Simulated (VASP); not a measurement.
Input of a VASP 6.6.1 run:

Contents of INCAR:

```
PREC = Accurate ; ENCUT = 500
EDIFF = 1E-6 ; ISMEAR = -1
SIGMA = 0.05 ; LREAL = F
LASPH = T ; NELM = 200
ALGO = Normal ; ISIF = 2
LWAVE = F ; LCHARG = F
MAGMOM = 0 0 0 0 0 0 ; LORBIT = 11
LSORBIT = T ; GGA_COMPAT = F
LORBMOM = T ; GGA = B5
ALDAX = 1.0 ; AGGAX = 1.0
AGGAC = 1.0 ; ALDAC = 0.0
NBANDS = 20
```

Contents of KPOINTS:

```
regular mesh
0
Gamma
  7 7 7
```

Contents of POSCAR:

```
Si
1.0
    0.0000000000      2.7663090443      2.7663090443
    2.7663090443      0.0000000000      2.7663090443
    2.7663090443      2.7663090443      0.0000000000
Si
2
Direct
    0.5000000000      0.5000000000      0.5000000000
    0.7500000000      0.7500000000      0.7500000000
```

Potentials or basis: VASP PAW PBE potentials, release 64 (Si).

Command:

```sh
$ cat potpaw_PBE.64/Si/POTCAR > POTCAR
$ mpirun -np 1 vasp_ncl > vasp.out
```

(1) What does it give for the net moment?

(2) Predict the pressure.

Answers

(1) 0.00 μB per cell.

(2) 0.1 GPa.

Caveat: the PAW data sets were made with another functional, which shifts forces and pressure a little.

The BLYP single point with spin-orbit coupling behind this (2 atoms in its input) needed 44 s (wall time) on one MPI rank of Intel Xeon 8481C. The host was shared, so the time is rough.
